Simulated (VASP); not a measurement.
# BAs (v.raw) in VASP: single point with PBE

Aim: the single point of BAs (v.raw) with PBE.

Everything below comes from runs of VASP 6.6.1. Logs are shortened: lines on timing, memory, paths and dates and some standing lists are left out, and cuts for length are marked.

## (1) The cell of the first run

The cell holds a slab with vacuum, 12 atoms: a = 3.373 Å, b = 4.770 Å, c = 22.432 Å, α = 90.00°, β = 90.00°, γ = 90.00°.

## (2) Single point, PBE

INCAR

```
SYSTEM = BAs
ALGO = Normal ; DIPOL = 0.5 0.5 0.500
EDIFF = 1E-6 ; ENCUT = 420
GGA = PE ; GGA_COMPAT = .False.
IDIPOL = 3 ; ISIF = 2
ISMEAR = 0 ; LASPH = .True.
LCHARG = .False. ; LDIPOL = .True.
LREAL = .False. ; LWAVE = .False.
NBANDS = 36 ; NELM = 120
NELMDL = -8 ; PREC = Accurate
SIGMA = 0.03
```

KPOINTS

```
k-points
0
Gamma
  8 6 1
  0 0 0
```

POSCAR

```
BAs
1.0
    3.3728993000      0.0000000000      0.0000000000
    0.0000000000      4.7700000000      0.0000000000
    0.0000000000      0.0000000000     22.4322000000
B As
6 6
Direct
    0.0000000000      0.0487324877      0.3266389887
    0.5000000000      0.4859215901      0.3850303920
    1.0000000000     -0.0134480378      0.4627374420
    0.5000000000      0.4865521641      0.5372624827
    1.0000000000     -0.0140771497      0.6149695916
    0.5000000000      0.5487348996      0.6733610651
    0.5000000000      0.2582746029      0.3014884701
    0.0000000000      0.7333623775      0.3859124033
    0.5000000000      0.2371527780      0.4612296344
    0.0000000000      0.7371532456      0.5387703119
    0.5000000000      0.2333640785      0.6140875505
    1.0000000000      0.7582769636      0.6985116677
```

Potentials or basis: VASP PAW PBE potentials, release 64 (B, As).

Started as:

```
cat potpaw_PBE.64/B/POTCAR potpaw_PBE.64/As/POTCAR > POTCAR
mpirun -np 1 vasp_std > vasp.out
```

OUTCAR:

```text
SYSTEM = BAs
   EDIFF = 1E-6
   ENCUT = 420
   GGA = PE
   ISIF = 2
   ISMEAR = 0
   LASPH = .True.
   LREAL = .False.
   NELM = 120
   NELMDL = -8
   PREC = Accurate

 ion  position               nearest neighbor table
   1  0.000  0.049  0.327-   8 2.01   7 2.04   7 2.04
   2  0.500  0.486  0.385-   8 2.06   8 2.06   9 2.08   7 2.17
   3  0.000  0.987  0.463-   9 2.07   9 2.07  10 2.08   8 2.10
   4  0.500  0.487  0.537-  10 2.07  10 2.07   9 2.08  11 2.10
   5  0.000  0.986  0.615-  11 2.06  11 2.06  10 2.08  12 2.17
   6  0.500  0.549  0.673-  11 2.01  12 2.04  12 2.04
   7  0.500  0.258  0.301-   1 2.04   1 2.04   2 2.17
   8  0.000  0.733  0.386-   1 2.01   2 2.06   2 2.06   3 2.10
   9  0.500  0.237  0.461-   3 2.07   3 2.07   4 2.08   2 2.08
  10  0.000  0.737  0.539-   4 2.07   4 2.07   3 2.08   5 2.08
  11  0.500  0.233  0.614-   6 2.01   5 2.06   5 2.06   4 2.10
  12  0.000  0.758  0.699-   6 2.04   6 2.04   5 2.17

  LATTYP: Found a simple orthorhombic cell.
 ALAT       =     3.3728993000
 B/A-ratio  =     1.4142135818
 C/A-ratio  =     6.6507173813

  Lattice vectors:

 A1 = (   3.3728993000,   0.0000000000,   0.0000000000)
 A2 = (   0.0000000000,   4.7700000000,   0.0000000000)
 A3 = (   0.0000000000,   0.0000000000,  22.4322000000)

Analysis of symmetry for initial positions (statically):
=====================================================================
 Subroutine PRICEL returns:
 Original cell was already a primitive cell.

 Routine SETGRP: Setting up the symmetry group for a
 simple orthorhombic supercell.

 Subroutine GETGRP returns: Found  4 space group operations
 (whereof  2 operations were pure point group operations)
 out of a pool of  8 trial point group operations.

The static configuration has the point symmetry C_1h.
 The point group associated with its full space group is C_2v.

Analysis of symmetry for dynamics (positions and initial velocities):
=====================================================================
 Subroutine PRICEL returns:
 Original cell was already a primitive cell.

 Routine SETGRP: Setting up the symmetry group for a
 simple orthorhombic supercell.

 Subroutine GETGRP returns: Found  4 space group operations
 (whereof  2 operations were pure point group operations)
 out of a pool of  8 trial point group operations.
[... 132 lines left out ...]
   ISMEAR =     0;   SIGMA  =   0.03  broadening in eV -4-tet -1-fermi 0-gaus
   EFERMI_NEDOS =   21; number of points for ismear=-14 and -15
   IALGO  =     38    algorithm
   IMIX   =      4    mixing-type and parameters
     AMIX     =   0.40;   BMIX     =  1.00
     AMIX_MAG =   1.60;   BMIX_MAG =  1.00
  volume/ion in A,a.u.               =      30.08       202.96
  Fermi-wavevector in a.u.,A,eV,Ry     =   0.835649  1.579148  9.501080  0.698310
  Thomas-Fermi vector in A             =   1.949243
   LORBIT       =      0    0 simple, 1 ext, 2 COOP (PROOUT), +10 PAW based schemes
   GGA     = PE    functional components
   LHFCALC =     F    Hartree Fock is set to
   AEXX    =    0.0000 exact exchange contribution
   IVDW    =     0    specifies the selected vdW correction
   LEPSILON=     F    determine dielectric tensor
   LRPA    =     F    only Hartree local field effects (RPA)
 non-spin polarized calculation
 Gauss-broadening in eV      SIGMA  =   0.03
  energy-cutoff  :      420.00
  volume of cell :      360.91
 maximum number of plane-waves:      7098
 NGX is ok and might be reduce to    24
   NGX = 11   NGY = 15   NGZ = 75

 dipolmoment           0.000000      0.000000     -0.000000 electrons x Angstroem

 number of electron      47.9999996 magnetization

 dipolmoment           0.000000      0.000000      0.000029 electrons x Angstroem

 Free energy of the ion-electron system (eV)
  ---------------------------------------------------
  ext. energy  EPLUGINS =         0.00000000
  ---------------------------------------------------
  free energy    TOTEN  =       -65.47892776 eV

  energy without entropy =      -65.47892776  energy(sigma->0) =      -65.47892776

 E-fermi :   0.0808     XC(G=0):  -5.5903

 val. band max:       -0.1072066847   @ k =   0.0000   0.0000   0.0000
 cond. band min:       0.2134875150   @ k =   0.5000   0.0000   0.0000
 fundamental gap:      0.3206941997
 Fermi energy:         0.0807536738

 k-point     1 :       0.0000    0.0000    0.0000
  band No.  band energies     occupation
      1     -15.0127      2.00000
      2     -14.2172      2.00000
      3     -13.0014      2.00000
      4     -11.8179      2.00000
      5     -11.0985      2.00000
      6     -11.0149      2.00000
[... 769 lines left out ...]
     35       5.2376      0.00000
     36       5.2377      0.00000

------------------------ aborting loop because EDIFF is reached ----------------------------------------

 vacuum level on the upper side and lower side of the slab       (xc-potential included)        -0.106        -0.106

  FORCE on cell =-STRESS in cart. coord.  units (eV):
  Direction    XX          YY          ZZ          XY          YZ          ZX
  --------------------------------------------------------------------------------------
  -------------------------------------------------------------------------------------
  Total        1.4073012      3.0891404      0.5540807      0.0000000      0.0000000      0.0000000
  in kB        6.2474678     13.7136990      2.4597442      0.0000000      0.0000000      0.0000000
  external PRESSURE =       7.4736370 kB  Pullay stress =       0.0000000 kB

 VOLUME and BASIS-vectors are now :
 -----------------------------------------------------------------------------
  energy-cutoff  :      420.00
  volume of cell :      360.91
      direct lattice vectors                 reciprocal lattice vectors
     3.372899300  0.000000000  0.000000000     0.296480835  0.000000000  0.000000000
     0.000000000  4.770000000  0.000000000     0.000000000  0.209643606  0.000000000
     0.000000000  0.000000000 22.432200000     0.000000000  0.000000000  0.044578775

 POSITION                                       TOTAL-FORCE (eV/Angst)
 -----------------------------------------------------------------------------------
      0.00000      0.23245      7.32723         0.000000     -0.017836     -0.003658
      1.68645      2.31785      8.63708         0.000000     -0.007797     -0.006017
      0.00000      4.70585     10.38022         0.000000     -0.003044     -0.002134
      1.68645      2.32085     12.05198         0.000000     -0.003044      0.002134
      0.00000      4.70285     13.79512         0.000000     -0.007797      0.006017
      1.68645      2.61747     15.10497         0.000000     -0.017836      0.003658
      1.68645      1.23197      6.76305         0.000000      0.042729     -0.059149
      0.00000      3.49814      8.65686         0.000000     -0.016129      0.001946
      1.68645      1.13122     10.34640         0.000000      0.002077     -0.001436
      0.00000      3.51622     12.08580         0.000000      0.002077      0.001436
      1.68645      1.11315     13.77533         0.000000     -0.016129     -0.001946
      0.00000      3.61698     15.66915         0.000000      0.042729      0.059149
 -----------------------------------------------------------------------------------
    total drift:                                0.000000      0.007550      0.003037

  FREE ENERGIE OF THE ION-ELECTRON SYSTEM (eV)
  ---------------------------------------------------
  free  energy   TOTEN  =       -65.4789277642 eV

  energy  without entropy=      -65.4789277642  energy(sigma->0) =      -65.47892776

 vacuum level on the upper side and lower side of the slab         4.873         4.873
```

OSZICAR:

```text
N       E                     dE             d eps       ncg     rms          rms(c)
DAV:   1     0.239989078936E+03    0.23999E+03   -0.15627E+04  1440   0.886E+02
DAV:   2    -0.420470633017E+02   -0.28204E+03   -0.26765E+03  2008   0.185E+02
DAV:   3    -0.678233779745E+02   -0.25776E+02   -0.25296E+02  1764   0.602E+01
[... 16 lines left out ...]
DAV:  20    -0.654788515172E+02   -0.61795E-04   -0.21377E-06  1464   0.392E-03    0.136E-03
DAV:  21    -0.654789088455E+02   -0.57328E-04   -0.34562E-06  1444   0.361E-03    0.697E-04
DAV:  22    -0.654789241475E+02   -0.15302E-04   -0.72204E-07  1392   0.170E-03    0.286E-04
DAV:  23    -0.654789275826E+02   -0.34351E-05   -0.16088E-07  1232   0.914E-04    0.123E-04
DAV:  24    -0.654789277642E+02   -0.18153E-06   -0.29390E-08  1128   0.426E-04
   1 F= -.65478928E+02 E0= -.65478928E+02  d E =-.210865E-11
```

Run time: 8.9 min. Hardware: 1 thread of Intel Xeon 8259CL, shared host; peak memory 0.41 GiB.

Results:

| Property | Result |
| --- | --- |
| Free energy | -65.4789 eV |
| Largest force | 0.073 eV/Å |
| Band gap on the k mesh | 0.32 eV, indirect (least direct gap 1.60 eV) |

Forces in eV/Å, atoms in the order of the input:
```
B    0.000 -0.018 -0.004
B    0.000 -0.008 -0.006
B    0.000 -0.003 -0.002
B    0.000 -0.003  0.002
B    0.000 -0.008  0.006
B    0.000 -0.018  0.004
As   0.000  0.043 -0.059
As   0.000 -0.016  0.002
As   0.000  0.002 -0.001
As   0.000  0.002  0.001
As   0.000 -0.016 -0.002
As   0.000  0.043  0.059
```
